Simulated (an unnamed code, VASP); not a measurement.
# Two plane-wave programs on BaHfO3

```xyz
5
Lattice="4.2606 0.0000 0.0000 0.0000 4.2606 0.0000 0.0000 0.0000 4.2606" Properties=species:S:1:pos:R:3 pbc="T T T"
Ba    0.0000    0.0000    0.0000
Hf    2.1303    2.1303    2.1303
O     2.1303    2.1303    0.0000
O     2.1303    0.0000    2.1303
O     0.0000    2.1303    2.1303
```

Change from the starting cell: hydrostatic strain +2.0%.

Alike in both runs: task single point; functional r2SCAN; k mesh 6 × 6 × 6; non-collinear spin, spin-orbit coupling.

|  | VASP | unnamed code |
| --- | --- | --- |
| version | VASP 6.6.1 | unnamed code |
| potentials or method | VASP PAW PBE potentials, release 64 (Ba_sv, Hf_pv, O) | plane waves, PAW |
| plane-wave cutoff (eV) | 520 | 500 |
| occupations | gaussian, width 0.01 eV | fixed |
| valence electrons in the cell | 38 | 54 |

```csv
,VASP,unnamed code,unnamed code less VASP
pressure (GPa),-9.6,-9.1,+0.56
```

VASP's potentials were made for PBE, not for r2SCAN. VASP's potentials hold 38 valence electrons a cell and the unnamed code's 54, so a difference there can come from the potentials and not from the codes.

Run times:

- unnamed code: 25 s of wall time on 1 NVIDIA H100 GPU, with 2 threads of an AMD EPYC 7R13 (Zen 3).

Each run was timed once on a shared host, so it is rough. A time includes anything else that the run computed. The unnamed code was a development build.
